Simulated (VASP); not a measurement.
# CrAgF6 (P-1) in VASP: density of states with PBE

Aim: the density of states of CrAgF6 with PBE.

Program: VASP 6.6.1. These are calculated values, not measurements. Logs are shortened: lines on timing, memory, paths and dates and some standing lists are left out, and cuts for length are marked.

## Step 1: The cell of the first run

The typed cell holds 8 atoms: a = 4.949 Å, b = 4.995 Å, c = 5.356 Å, α = 115.67°, β = 89.30°, γ = 118.78°.

## Step 2: Density of states, PBE

POSCAR reads:

```
CrAgF6
1.0
    4.9487032000      0.0000000000      0.0000000000
   -2.4049802500      4.3782514700      0.0000000000
    0.0654340200     -2.6110498300      4.6756497200
F Ag Cr
6 1 1
Direct
    0.2508000000      0.8537000000      0.7367000000
    0.7492000000      0.1463000000      0.2633000000
    0.5758000000      0.4399000000      0.7232000000
    0.4242000000      0.5601000000      0.2768000000
    0.8644000000      0.1243000000      0.7376000000
    0.1356000000      0.8757000000      0.2624000000
    0.0000000000      0.0000000000      0.0000000000
    0.5000000000      0.0000000000      0.5000000000
```

INCAR.step1 reads:

```
ALGO = Normal
EDIFF = 1E-6
ENCUT = 520
GGA = PE
GGA_COMPAT = False
ISIF = 2
ISMEAR = -1
LASPH = True
LCHARG = True
LMAXMIX = 4
LORBIT = 11
LREAL = False
LWAVE = False
NBANDS = 42
NEDOS = 2001
NELM = 120
PREC = Accurate
SIGMA = 0.1
```

KPOINTS.step1 reads:

```
Automatic mesh
0
Gamma
  4 5 4
  0 0 0.5
```

INCAR.step2 reads:

```
ALGO = Normal
EDIFF = 1E-6
ENCUT = 520
GGA = PE
GGA_COMPAT = False
ICHARG = 11
ISIF = 2
ISMEAR = -5
LASPH = True
LCHARG = False
LMAXMIX = 4
LORBIT = 11
LREAL = False
LWAVE = False
NBANDS = 42
NEDOS = 2001
NELM = 120
PREC = Accurate
SIGMA = 0.1
```

KPOINTS.step2 reads:

```
k-points
0
Gamma
  6 8 6
```

Potentials or basis: VASP PAW PBE potentials, release 64 (F, Ag, Cr_pv).

Run with:

```bash
> cat potpaw_PBE.64/F/POTCAR potpaw_PBE.64/Ag/POTCAR potpaw_PBE.64/Cr_pv/POTCAR > POTCAR
> cp INCAR.step1 INCAR
> cp KPOINTS.step1 KPOINTS
> mpirun -np 1 vasp_std > vasp.out
> cp INCAR.step2 INCAR
> cp KPOINTS.step2 KPOINTS
> mpirun -np 1 vasp_std > vasp.out
```

OUTCAR:

```text
EDIFF = 1E-6
   ENCUT = 520
   GGA = PE
   ICHARG = 11
   ISIF = 2
   ISMEAR = -5
   LASPH = True
   LORBIT = 11
   LREAL = False
   NELM = 120
   PREC = Accurate

 ion  position               nearest neighbor table
   1  0.251  0.854  0.737-   8 1.89   7 2.00
   2  0.749  0.146  0.263-   8 1.89   7 2.00
   3  0.576  0.440  0.723-   8 1.83   7 2.29
   4  0.424  0.560  0.277-   8 1.83   7 2.29
   5  0.864  0.124  0.738-   8 1.88   7 2.00
   6  0.136  0.876  0.262-   8 1.88   7 2.00
   7  0.000  0.000  0.000-   5 2.00   6 2.00   1 2.00   2 2.00   4 2.29   3 2.29
   8  0.500  0.000  0.500-   3 1.83   4 1.83   5 1.88   6 1.88   1 1.89   2 1.89

  LATTYP: Found a triclinic cell.
 ALAT       =     4.9487032000
 B/A-ratio  =     1.4645159331
 C/A-ratio  =     1.0094158373
 COS(alpha) =     0.0086272243
 COS(beta)  =     0.4814486710
 COS(gamma) =     0.6737909228

  Lattice vectors:

 A1 = (  -4.9487032000,   0.0000000000,   0.0000000000)
 A2 = (  -4.8832691800,  -2.6110498300,   4.6756497200)
 A3 = (  -2.4049802500,   4.3782514700,   0.0000000000)

Analysis of symmetry for initial positions (statically):
=====================================================================
 Subroutine PRICEL returns:
 Original cell was already a primitive cell.

 Routine SETGRP: Setting up the symmetry group for a
 triclinic supercell.

 Subroutine GETGRP returns: Found  2 space group operations
 (whereof  2 operations were pure point group operations)
 out of a pool of  2 trial point group operations.

The static configuration has the point symmetry S_2 .

Analysis of symmetry for dynamics (positions and initial velocities):
=====================================================================
 Subroutine PRICEL returns:
 Original cell was already a primitive cell.

 Routine SETGRP: Setting up the symmetry group for a
 triclinic supercell.

 Subroutine GETGRP returns: Found  2 space group operations
 (whereof  2 operations were pure point group operations)
 out of a pool of  2 trial point group operations.

The dynamic configuration has the point symmetry S_2 .

 Subroutine INISYM returns: Found  2 space group operations
 (whereof  2 operations are pure point group operations),
 and found     1 'primitive' translations
[... 115 lines left out ...]
   ISIF   =      2    stress and relaxation
   ISYM   =      2    0-nonsym 1-usesym 2-fastsym
   POTIM  = 0.5000    time-step for ionic-motion
   TEBEG  =    0.0;   TEEND  =   0.0 temperature during run
   PSTRESS=    0.0 pullay stress
   NELECT =      65.0000    total number of electrons
   NUPDOWN=      -1.0000    fix difference up-down
   EMIN   =  10.00;   EMAX   =-10.00  energy-range for DOS
   EFERMI =   0.00;   METHOD = LEGACY
   ISMEAR =    -5;   SIGMA  =   0.10  broadening in eV -4-tet -1-fermi 0-gaus
   EFERMI_NEDOS =   21; number of points for ismear=-14 and -15
   IALGO  =     38    algorithm
   IMIX   =      4    mixing-type and parameters
     AMIX     =   0.40;   BMIX     =  1.00
     AMIX_MAG =   1.60;   BMIX_MAG =  1.00
  volume/ion in A,a.u.               =      12.66        85.46
  Fermi-wavevector in a.u.,A,eV,Ry     =   1.412000  2.668292 27.126521  1.993743
  Thomas-Fermi vector in A             =   2.533793
   LORBIT       =     11    0 simple, 1 ext, 2 COOP (PROOUT), +10 PAW based schemes
   GGA     = PE    functional components
   LHFCALC =     F    Hartree Fock is set to
   AEXX    =    0.0000 exact exchange contribution
   IVDW    =     0    specifies the selected vdW correction
   LEPSILON=     F    determine dielectric tensor
   LRPA    =     F    only Hartree local field effects (RPA)
 non-spin polarized calculation
 Fermi weights with tetrahedron method with Bloechl corrections
  energy-cutoff  :      520.00
  volume of cell :      101.31
 maximum number of plane-waves:      2756
 NGX is ok and might be reduce to    40

 number of electron      65.0000016 magnetization

 Free energy of the ion-electron system (eV)
  ---------------------------------------------------
  ext. energy  EPLUGINS =         0.00000000
  ---------------------------------------------------
  free energy    TOTEN  =       -37.45614580 eV

  energy without entropy =      -37.45614580  energy(sigma->0) =      -37.45614580

 E-fermi :   1.4331     XC(G=0):  -9.7693

 val. band max:        1.4410155169   @ k =   0.1667  -0.3750   0.3333
 cond. band min:       1.4139080383   @ k =   0.3333   0.5000   0.1667
 fundamental gap:     -0.0271074786
 Fermi energy:         1.4331074719

 k-point     1 :       0.0000    0.0000    0.0000
  band No.  band energies     occupation
      1     -43.4989      2.00000
      2     -43.3242      2.00000
      3     -43.2697      2.00000
      4     -22.3557      2.00000
      5     -21.8098      2.00000
      6     -21.6697      2.00000
[... 1069 lines left out ...]
     41      11.3916      0.00000
     42      12.2465      0.00000

 [... further k-points ...]
[... 5 lines left out ...]
  --------------------------------------------------------------------------------------
  -------------------------------------------------------------------------------------
  Total        4.1273382      3.5138018      4.7033190     -1.6545893     -0.4383424     -0.8608551
  in kB       65.2749521     55.5717110     74.3842417    -26.1677702     -6.9325022    -13.6146529
  external PRESSURE =      65.0769683 kB  Pullay stress =       0.0000000 kB

 VOLUME and BASIS-vectors are now :
 -----------------------------------------------------------------------------
  energy-cutoff  :      520.00
  volume of cell :      101.31
      direct lattice vectors                 reciprocal lattice vectors
     4.948703200  0.000000000  0.000000000     0.202073141  0.110999086  0.059157915
    -2.404980250  4.378251470  0.000000000     0.000000000  0.228401682  0.127547658
     0.065434020 -2.611049830  4.675649720     0.000000000  0.000000000  0.213874020

 POSITION                                       TOTAL-FORCE (eV/Angst)
 -----------------------------------------------------------------------------------
     -0.76379      1.81415      3.44455         1.779338      0.378035     -1.513487
      3.37295     -0.04695      1.23110        -1.779338     -0.378035      1.513487
      1.83883      0.03768      3.38143         0.047408     -1.053693     -0.817870
      0.77032      1.72952      1.29422        -0.047408      1.053693      0.817870
      4.02698     -1.38169      3.44876        -1.401244      1.267791     -1.546854
     -1.41783      3.14890      1.22689         1.401244     -1.267791      1.546854
      0.00000      0.00000      0.00000         0.000000     -0.000000      0.000000
      2.50707     -1.30552      2.33782         0.000000     -0.000000      0.000000
 -----------------------------------------------------------------------------------
    total drift:                                0.000000      0.000000     -0.000000

  FREE ENERGIE OF THE ION-ELECTRON SYSTEM (eV)
  ---------------------------------------------------
  free  energy   TOTEN  =       -37.4561457982 eV

  energy  without entropy=      -37.4561457982  energy(sigma->0) =      -37.45614580

 total charge

# of ion       s       p       d       tot
------------------------------------------
    1        1.744   4.337   0.000   6.081
    2        1.744   4.337   0.000   6.081
    3        1.747   4.296   0.000   6.043
    4        1.747   4.296   0.000   6.043
    5        1.744   4.331   0.000   6.076
    6        1.744   4.331   0.000   6.076
    7        0.292   0.350   9.151   9.793
    8        0.334   6.415   3.910  10.659
--------------------------------------------------
tot         11.097  32.694  13.061  56.852
```

OUTCAR.step1:

```text
EDIFF = 1E-6
   ENCUT = 520
   GGA = PE
   ISIF = 2
   ISMEAR = -1
   LASPH = True
   LORBIT = 11
   LREAL = False
   NELM = 120
   PREC = Accurate
[... 1334 lines left out ...]
  free  energy   TOTEN  =       -37.6417338510 eV

  energy  without entropy=      -37.3656288678  energy(sigma->0) =      -37.50368136

 total charge

# of ion       s       p       d       tot
------------------------------------------
    1        1.744   4.329   0.000   6.073
    2        1.744   4.329   0.000   6.073
    3        1.747   4.310   0.000   6.057
    4        1.747   4.310   0.000   6.057
    5        1.744   4.330   0.000   6.074
    6        1.744   4.330   0.000   6.074
    7        0.292   0.350   9.136   9.777
    8        0.333   6.415   3.921  10.669
--------------------------------------------------
tot         11.095  32.701  13.057  56.853
```

OSZICAR.step1:

```text
N       E                     dE             d eps       ncg     rms          rms(c)
DAV:   1     0.668656135807E+03    0.66866E+03   -0.36632E+04  3384   0.157E+03
DAV:   2    -0.468260728777E+00   -0.66912E+03   -0.62742E+03  3702   0.435E+02
DAV:   3    -0.496886769136E+02   -0.49220E+02   -0.48814E+02  3834   0.131E+02
[... 18 lines left out ...]
DAV:  22    -0.376417545322E+02    0.55297E-05   -0.68567E-07  1712   0.933E-03    0.112E+00
DAV:  23    -0.376417407127E+02    0.13820E-04   -0.10179E-05  3762   0.288E-02    0.745E-01
DAV:  24    -0.376417376524E+02    0.30603E-05   -0.33674E-06  3070   0.120E-02    0.525E-01
DAV:  25    -0.376417347030E+02    0.29494E-05   -0.15058E-06  2474   0.148E-02    0.219E-01
DAV:  26    -0.376417338510E+02    0.85201E-06   -0.25306E-06  2572   0.127E-02
   1 F= -.37641734E+02 E0= -.37503681E+02  d E =-.276105E+00
```

Run time: 19 min. Hardware: 1 thread of Intel Xeon 8259CL, shared host; peak memory 0.63 GiB.

Results:

```yaml
Valence_electrons_inside_the_program's_atomic_spheres: F 6.08, 6.04; Ag 9.79; Cr 10.66
```

Caveat: the k points lie up to 0.37 Å⁻¹ apart; an odd number of electrons without spin polarisation forces a metal; a magnetic or distorted state may lie lower; the run has no spin polarisation; semilocal functionals often make such compounds metallic where correlation or magnetic order opens a gap, which also shifts bond lengths; tetrahedron occupations give inexact forces and stress in metals.
